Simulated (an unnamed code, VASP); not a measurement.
**Two plane-wave programs on Al6W**

File INCAR:

```
SYSTEM = Al6W
PREC = Accurate
ENCUT = 500
EDIFF = 1E-7
ISMEAR = 0
SIGMA = 0.1
LREAL = .FALSE.
LASPH = .TRUE.
NELM = 120
ALGO = Normal
ISIF = 3
LWAVE = .FALSE.
LCHARG = .FALSE.
GGA = PE
IBRION = 2
NSW = 100
EDIFFG = -0.01
GGA_COMPAT = .FALSE.
NELMIN = 4
```

File KPOINTS:

```
Automatic mesh
0
G
  6 6 8
  0 0 0
```

POSCAR

```
Al6W
1.0
    5.6150304165      0.0000000000      0.0000000000
    0.0000000000      5.6150304165      0.0000000000
    0.0000000000      0.0000000000      3.7760912863
Al W
6 1
Direct
    0.2566128705      0.2566128705      0.0000000000
    0.7433871295      0.7433871295      0.0000000000
    0.7433871295      0.2566128705      0.0000000000
    0.2566128705      0.7433871295      0.0000000000
    0.5000000000      0.0000000000      0.5000000000
    0.0000000000      0.5000000000      0.5000000000
    0.0000000000      0.0000000000      0.5000000000
```

Input for the unnamed code:

```yaml
crystal:
  lattice:
    - [5.6150304165, 0.0, 0.0]
    - [0.0, 5.6150304165, 0.0]
    - [0.0, 0.0, 3.7760912863]
  atoms:
    - { symbol: Al, position: [0.2566128705, 0.2566128705, 0.0] }
    - { symbol: Al, position: [0.7433871295, 0.7433871295, 0.0] }
    - { symbol: Al, position: [0.7433871295, 0.2566128705, 0.0] }
    - { symbol: Al, position: [0.2566128705, 0.7433871295, 0.0] }
    - { symbol: Al, position: [0.5, 0.0, 0.5] }
    - { symbol: Al, position: [0.0, 0.5, 0.5] }
    - { symbol: W, position: [0.0, 0.0, 0.5] }
basis:
  ecutwfc: 420
kpoints:
  mp_grid: { grid: [6, 6, 8] }
hamiltonian:
  xc: pbe
scf:
  occupations: { method: gaussian, width: 0.1 }
output:
  forces: true
  stress: true
  eigenvalues: true
relax:
  adjacent_minimum: "off"
  f_tol: 0.01
  max_steps: 80
  cell: { stress_tol: 0.05 }
```

Alike in both runs: task relaxation of cell and atoms; functional PBE; k mesh 6 × 6 × 8; occupations gaussian, width 0.1 eV; no spin polarisation.

|  | VASP | unnamed code |
| --- | --- | --- |
| version | VASP 6.6.1 | unnamed code |
| potentials or method | VASP PAW PBE potentials, release 64 (Al, W_sv) | scalar-relativistic, plane waves, PAW |
| plane-wave cutoff (eV) | 500 | 420 |
| valence electrons in the cell | 32 | 32 |

|  | VASP | unnamed code | unnamed code less VASP |
| --- | --- | --- | --- |
| gap on the k mesh at the Fermi level, each at its own relaxed structure (eV) | none | none | - |
| relaxed volume (Å³/atom) | 16.95 | 16.96 | +0.009 |
| relaxed length of the cell vector where the two differ most in proportion (Å) | 3.755 | 3.758 | +0.0036 |

A gap of «none» marks a metal or a gap that the smearing closes.

Neither program's run includes spin-orbit coupling.

Cost of the runs:

- unnamed code: 22 s of wall time on 1 thread of an Intel Xeon 6975P-C (Granite Rapids), started by `dft run input.yaml --threads 1 --pin off --max-ram 2560MiB --backend cpu --events-out ev --progress --plain --runs-dir out`.

Each time is that of a single run on a host shared with other jobs, which can slow it. The unnamed code's time covers its whole relaxation, of 5 steps. The unnamed code was a development build.
